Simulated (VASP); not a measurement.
Wanted: the native input for a VASP 6.6.1 run.

* Task: relaxation of cell and atoms
* Functional: PBE
* Potentials or basis: VASP PAW PBE potentials, release 64 (Mg, Be, S)
* Cutoff: 600 eV
* k mesh: 12 × 12 × 4
* Occupations: gaussian, width 0.01 eV
* Spin: no spin polarisation
* Dipole correction: no
* Further INCAR settings: ALGO = Normal; EDIFF = 1e-07; IBRION = 2; EDIFFG = -0.001; NSW = 80; ISIF = 3

The structure of MgBeS3 lies in POSCAR:

```
MgBeS3
1.0
    3.7459145941      0.0000000000      0.0000000000
   -1.8729572970      3.2440571989      0.0000000000
    0.0000000000      0.0000000000      7.4588167739
Mg Be S
1 1 3
Direct
    0.6666666667      0.3333333333      0.2089673287
    0.3333333333      0.6666666667      0.6449886054
    0.3333333333      0.6666666667      0.3791798869
    0.0000000000      0.0000000000      0.0201103841
    0.0000000000      0.0000000000      0.7367537949
```

These files were run (other wordings do the same):

INCAR

```
PREC = Accurate
ENCUT = 600
EDIFF = 1E-7
ISMEAR = 0
SIGMA = 0.01
LREAL = F
LASPH = T
NELM = 120
ALGO = Normal
ISIF = 3
LWAVE = F
LCHARG = F
GGA = PE
IBRION = 2
NSW = 80
EDIFFG = -0.001
GGA_COMPAT = F
NELMIN = 4
```

KPOINTS

```
Automatic mesh
0
Gamma
  12 12 4
```

Potentials or basis: VASP PAW PBE potentials, release 64 (Mg, Be, S).

Launch:

```console
$ cat potpaw_PBE.64/Mg/POTCAR potpaw_PBE.64/Be/POTCAR potpaw_PBE.64/S/POTCAR > POTCAR
$ mpirun -np 1 vasp_std > vasp.out
```

It gave:

```json
{"Relaxed volume": "18.10 Å³/atom", "Relaxed cell": "a = 3.744 Å, b = 3.744 Å, c = 7.454 Å, α = 90.00°, β = 90.00°, γ = 120.00°", "Space group after relaxing (to 0.1 Å)": "P3m1 (No. 156)", "Energy gained by relaxing": "0.1 meV/atom", "Ionic steps": "9", "Pressure after relaxing": "0.0 GPa", "Band gap on the k mesh": "1.49 eV"}
```

Wall time 8 min on 1 thread of Oxide Virtual Turin-like Processor (shared host), peak memory 0.28 GiB.
